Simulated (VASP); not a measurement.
Wanted: the native input for a VASP 6.6.1 run.

| Quantity | Value |
| --- | --- |
| Task | relaxation of cell and atoms |
| Functional | r2SCAN |
| Potentials or basis | VASP PAW PBE potentials, release 64 (Sb) |
| Cutoff | 550 eV |
| k mesh | 7 × 7 × 7 |
| Occupations | fermi-dirac, width 0.1 eV |
| Spin | no spin polarisation |
| Dipole correction | no |
| Further INCAR settings | ALGO = Normal; EDIFF = 1e-07; IBRION = 2; EDIFFG = -0.03; NSW = 60; ISIF = 3 |

Crystal: Sb.

```xyz
1
Lattice="-1.9600 1.9600 1.9600 1.9600 -1.9600 1.9600 1.9600 1.9600 -1.9600" Properties=species:S:1:pos:R:3 pbc="T T T"
Sb    0.0000    0.0000    0.0000
```

This isn't the form of Sb at room conditions, which is rhombohedral.

One way to write it, as run:

POSCAR

```
Sb
1.0
   -1.9600000000      1.9600000000      1.9600000000
    1.9600000000     -1.9600000000      1.9600000000
    1.9600000000      1.9600000000     -1.9600000000
Sb
1
Direct
    0.0000000000      0.0000000000      0.0000000000
```

INCAR.step1

```
ALGO     = Normal         # electronic algorithm
EDIFF    = 1E-5           # SCF threshold, eV
EDIFFG   = -0.005         # ionic threshold
ENCUT    = 550            # plane-wave cutoff, eV
GGA      = PE             # functional
GGA_COMPAT= False        
IBRION   = 2              # ionic algorithm
ISIF     = 3              # what is computed and relaxed
ISMEAR   = -1             # smearing method
LASPH    = True           # aspherical terms in the spheres
LCHARG   = False          # write CHGCAR
LREAL    = False          # projectors in reciprocal space
LWAVE    = True           # write WAVECAR
NELM     = 120            # most SCF steps
NELMIN   = 4            
NSW      = 100            # ionic steps
PREC     = Accurate       # precision mode
SIGMA    = 0.1            # smearing width, eV
```

INCAR.step2

```
ALGO     = Normal         # electronic algorithm
EDIFF    = 1E-7           # SCF threshold, eV
EDIFFG   = -0.03          # ionic threshold
ENCUT    = 550            # plane-wave cutoff, eV
GGA_COMPAT= False        
IBRION   = 2              # ionic algorithm
ISIF     = 3              # what is computed and relaxed
ISMEAR   = -1             # smearing method
ISTART   = 1            
LASPH    = True           # aspherical terms in the spheres
LCHARG   = False          # write CHGCAR
LMIXTAU  = True         
LREAL    = False          # projectors in reciprocal space
LWAVE    = False          # write WAVECAR
METAGGA  = R2SCAN         # meta-GGA
NELM     = 120            # most SCF steps
NELMIN   = 4            
NSW      = 60             # ionic steps
PREC     = Accurate       # precision mode
SIGMA    = 0.1            # smearing width, eV
```

KPOINTS

```
k-points
0
Gamma
  7 7 7
```

Potentials or basis: VASP PAW PBE potentials, release 64 (Sb).

Command:

```console
$ cat potpaw_PBE.64/Sb/POTCAR > POTCAR
$ cp INCAR.step1 INCAR
$ mpirun -np 1 vasp_std > vasp.out
$ cp INCAR.step2 INCAR
$ mpirun -np 1 vasp_std > vasp.out
```

Results of the run:

The relaxed volume is 27.12 Å³/atom, the relaxed cell is a = 3.278 Å, b = 3.278 Å, c = 3.278 Å, α = 109.47°, β = 109.47°, γ = 109.47° and the space group after relaxing (to 0.1 Å) is Im-3m (No. 229). The energy gained by relaxing is 46.2 meV/atom, the ionic steps are 3 and the pressure after relaxing is 0.0 GPa. The band gap on the k mesh is zero (an odd number of electrons rules out a gap without spin polarisation).

Caveat: the PAW data sets were made with another functional, which shifts forces and pressure a little; spin-orbit coupling is left out, which moves the levels of the heavy elements; an odd number of electrons without spin polarisation forces a metal; a magnetic or distorted state may lie lower.

Run time: 68 s on 1 thread of AMD EPYC 7R13 Processor (Zen 3), with other jobs on the host, peak memory 0.13 GiB.
